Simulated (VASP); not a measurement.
# BiSb in VASP: further runs, part 2 of 2

VASP 6.6.1. Earlier steps stand in the parts before.

## Step 6: Single point, PBE+D3(BJ)

The input, INCAR:

```
PREC = Accurate ; ENCUT = 400
EDIFF = 1E-6 ; ISMEAR = 0
SIGMA = 0.02 ; LREAL = F
LASPH = T ; NELM = 120
ALGO = Normal ; ISIF = 2
LWAVE = F ; LCHARG = F
LDIPOL = T ; IDIPOL = 3
DIPOL = 0.5 0.5 0.500 ; GGA = PE
IVDW = 12 ; NBANDS = 17
GGA_COMPAT = F ; NELMDL = -8
```

The input, KPOINTS:

```
Automatic mesh
0
Gamma
  9 9 1
```

The input, POSCAR:

```
BiSb
1.0
    4.1900000000      0.0000000000      0.0000000000
   -2.0950000000      3.6286464419      0.0000000000
    0.0000000000      0.0000000000     28.0000000000
Sb Bi
1 1
Direct
    0.3333333333      0.6666666667      0.5065000000
    0.6666666667      0.3333333333      0.4935000000
```

Potentials or basis: VASP PAW PBE potentials, release 64 (Sb, Bi_d).

On the command line:

```
> cat potpaw_PBE.64/Sb/POTCAR potpaw_PBE.64/Bi_d/POTCAR > POTCAR
> mpirun -np 1 vasp_std > vasp.out
```

OUTCAR:

```text
PREC = Accurate
   ENCUT = 400
   EDIFF = 1E-6
   ISMEAR = 0
   LREAL = F
   LASPH = T
   NELM = 120
   ISIF = 2
   GGA = PE
   IVDW = 12
   NELMDL = -8
 IVDW          = 12

 ion  position               nearest neighbor table
   1  0.333  0.667  0.507-   2 2.45   2 2.45   2 2.45
   2  0.667  0.333  0.493-   1 2.45   1 2.45   1 2.45

  LATTYP: Found a hexagonal cell.
 ALAT       =     4.1900000000
 C/A-ratio  =     6.6825775656

  Lattice vectors:

 A1 = (   4.1900000000,   0.0000000000,   0.0000000000)
 A2 = (  -2.0950000000,   3.6286464419,   0.0000000000)
 A3 = (   0.0000000000,   0.0000000000,  28.0000000000)

Analysis of symmetry for initial positions (statically):
=====================================================================
 Subroutine PRICEL returns:
 Original cell was already a primitive cell.

 Routine SETGRP: Setting up the symmetry group for a
 hexagonal supercell.

 Subroutine GETGRP returns: Found  6 space group operations
 (whereof  6 operations were pure point group operations)
 out of a pool of 24 trial point group operations.

The static configuration has the point symmetry C_3v.

Analysis of symmetry for dynamics (positions and initial velocities):
=====================================================================
 Subroutine PRICEL returns:
 Original cell was already a primitive cell.

 Routine SETGRP: Setting up the symmetry group for a
 hexagonal supercell.

 Subroutine GETGRP returns: Found  6 space group operations
 (whereof  6 operations were pure point group operations)
 out of a pool of 24 trial point group operations.

The dynamic configuration has the point symmetry C_3v.

 Subroutine INISYM returns: Found  6 space group operations
 (whereof  6 operations are pure point group operations),
 and found     1 'primitive' translations

[... 105 lines left out ...]
   LORBIT       =      0    0 simple, 1 ext, 2 COOP (PROOUT), +10 PAW based schemes
   GGA     = PE    functional components
   LHFCALC =     F    Hartree Fock is set to
   AEXX    =    0.0000 exact exchange contribution
   IVDW    =    12    specifies the selected vdW correction
   LEPSILON=     F    determine dielectric tensor
   LRPA    =     F    only Hartree local field effects (RPA)
 non-spin polarized calculation
 Gauss-broadening in eV      SIGMA  =   0.02
  energy-cutoff  :      400.00
  volume of cell :      425.71
 maximum number of plane-waves:      7779
 NGX is ok and might be reduce to    28
   NGX = 13   NGY = 13   NGZ = 91

 dipolmoment           0.000000      0.000000     -0.000000 electrons x Angstroem

 number of electron      20.0000010 magnetization

 dipolmoment           0.000000      0.000000      0.013133 electrons x Angstroem

 Free energy of the ion-electron system (eV)
  ---------------------------------------------------
  ext. energy  EPLUGINS =         0.00000000
  ---------------------------------------------------
  free energy    TOTEN  =        -2.76143885 eV

  energy without entropy =       -2.76017035  energy(sigma->0) =       -2.76080460

 E-fermi :  -2.1242     XC(G=0):  -1.7480

 val. band max:       -2.1366618916   @ k =   0.2222   0.2222   0.0000
 cond. band min:      -2.1055424737   @ k =   0.2222   0.1111   0.0000
 fundamental gap:      0.0311194179
 Fermi energy:        -2.1241524533

 k-point     1 :       0.0000    0.0000    0.0000
  band No.  band energies     occupation
      1     -26.2048      2.00000
      2     -26.2048      2.00000
      3     -25.8969      2.00000
      4     -25.8091      2.00000
      5     -25.8091      2.00000
      6     -17.3844      2.00000
[... 217 lines left out ...]
      4     -25.8257      2.00000
      5     -25.8196      2.00000
      6     -14.9131      2.00000
[... 9 lines left out ...]
     16       3.5882      0.00000
     17       4.6484      0.00000

------------------------ aborting loop because EDIFF is reached ----------------------------------------

 vacuum level on the upper side and lower side of the slab       (xc-potential included)         0.070        -0.083

 Edisp (eV)   -0.48088

 E8    (eV) :    -0.2470

  FORCE on cell =-STRESS in cart. coord.  units (eV):
  Direction    XX          YY          ZZ          XY          YZ          ZX
  --------------------------------------------------------------------------------------
  -------------------------------------------------------------------------------------
  Total      24.22551    24.22551     1.15602     0.00000     0.00000     0.00000
  in kB      91.17311    91.17311     4.35071     0.00000     0.00000     0.00000
  external pressure =       62.23 kB  Pullay stress =        0.00 kB

 VOLUME and BASIS-vectors are now :
 -----------------------------------------------------------------------------
  energy-cutoff  :      400.00
  volume of cell :      425.71
      direct lattice vectors                 reciprocal lattice vectors
     4.190000000  0.000000000  0.000000000     0.238663484  0.137792427  0.000000000
    -2.095000000  3.628646442  0.000000000     0.000000000  0.275584854  0.000000000
     0.000000000  0.000000000 28.000000000     0.000000000  0.000000000  0.035714286

 POSITION                                       TOTAL-FORCE (eV/Angst)
 -----------------------------------------------------------------------------------
     -0.00000      2.41910     14.18200         0.000000     -0.000000      3.247938
      2.09500      1.20955     13.81800        -0.000000      0.000000     -3.247938
 -----------------------------------------------------------------------------------
    total drift:                               -0.000000      0.000001      0.000161

  FREE ENERGIE OF THE ION-ELECTRON SYSTEM (eV)
  ---------------------------------------------------
  free  energy   TOTEN  =        -3.2423206956 eV

  energy  without entropy=       -3.2410521964  energy(sigma->0) =       -3.24168645

 vacuum level on the upper side and lower side of the slab         1.748         1.592
```

OSZICAR:

```text
N       E                     dE             d eps       ncg     rms          rms(c)
DAV:   1     0.125166239867E+03    0.12517E+03   -0.72106E+03   504   0.646E+02
DAV:   2     0.617935599018E+01   -0.11899E+03   -0.11733E+03   507   0.212E+02
DAV:   3    -0.266315653504E+01   -0.88425E+01   -0.85522E+01   518   0.648E+01
[... 17 lines left out ...]
DAV:  21    -0.276142773329E+01   -0.11630E-04   -0.43119E-07   381   0.206E-03    0.652E-04
DAV:  22    -0.276143533931E+01   -0.76060E-05   -0.27687E-07   357   0.155E-03    0.182E-04
DAV:  23    -0.276143728655E+01   -0.19472E-05   -0.31001E-08   371   0.692E-04    0.224E-04
DAV:  24    -0.276143869078E+01   -0.14042E-05   -0.24783E-08   332   0.545E-04    0.529E-05
DAV:  25    -0.276143885105E+01   -0.16028E-06   -0.13266E-09   374   0.275E-04
   1 F= -.32423207E+01 E0= -.32416864E+01  d E =-.126850E-02
```

It took 98 s on 1 thread of Intel Xeon 8481C, shared host; peak memory 0.38 GiB.

What came out:

| Property | Result |
| --- | --- |
| Free energy | -3.2423 eV |
| Largest force | 3.248 eV/Å |
| Band gap on the k mesh | zero (bands 10 and 11 overlap by 0.52 eV) |
| Dispersion energy per atom | -0.240 eV |

Forces in eV/Å, atoms in the order of the input:
```
Sb   0.000  0.000  3.248
Bi   0.000  0.000 -3.248
```

Levels at points of the mesh, in eV from the Fermi level:
| k point | band 7 | band 8 | band 9 | band 10 | band 11 | band 12 | band 13 | band 14 |
| --- | --- | --- | --- | --- | --- | --- | --- | --- |
| (0.00, 0.00, 0.00) | -5.19 | -3.17 | -3.17 | -2.97 | 1.81 | 1.83 | 1.83 | 3.45 |

Caveat: spin-orbit coupling is left out, which moves the levels of the heavy elements.

## Step 7: Overview

| cell | gap on the mesh (eV) | largest force (eV/Å) |
| --- | --- | --- |
| a = 4.190, b = 4.190, c = 28.000 Å, angles 90.0, 90.0, 120.0°, 2 atoms, atomic positions A | none | 2.33 |
| a = 4.270, b = 4.270, c = 28.000 Å, angles 90.0, 90.0, 120.0°, 2 atoms, atomic positions B | 0.80 | 1.12 |
| a = 3.867, b = 3.867, c = 28.000 Å, angles 90.0, 90.0, 120.0°, 2 atoms, atomic positions C | 0.14 | 9.52 |
| a = 4.028, b = 4.028, c = 28.000 Å, angles 90.0, 90.0, 120.0°, 2 atoms, atomic positions D | 1.32 | 3.30 |
| a = 4.190, b = 4.190, c = 28.000 Å, angles 90.0, 90.0, 120.0°, 2 atoms, atomic positions E | none | 3.25 |

Alike in all rows: task single point; level PBE+D3(BJ); potentials or basis VASP PAW PBE potentials, release 64 (Sb, Bi_d); no spin polarisation; k mesh 9 × 9 × 1; cutoff (eV) 400; smearing gaussian 0.02 eV.

Caveats: spin-orbit coupling is left out, which moves the levels of the heavy elements.

Absolute energies hang on the potentials; compare differences alone.

The gap in the log of VASP goes by the Fermi energy; the results here count the filled bands.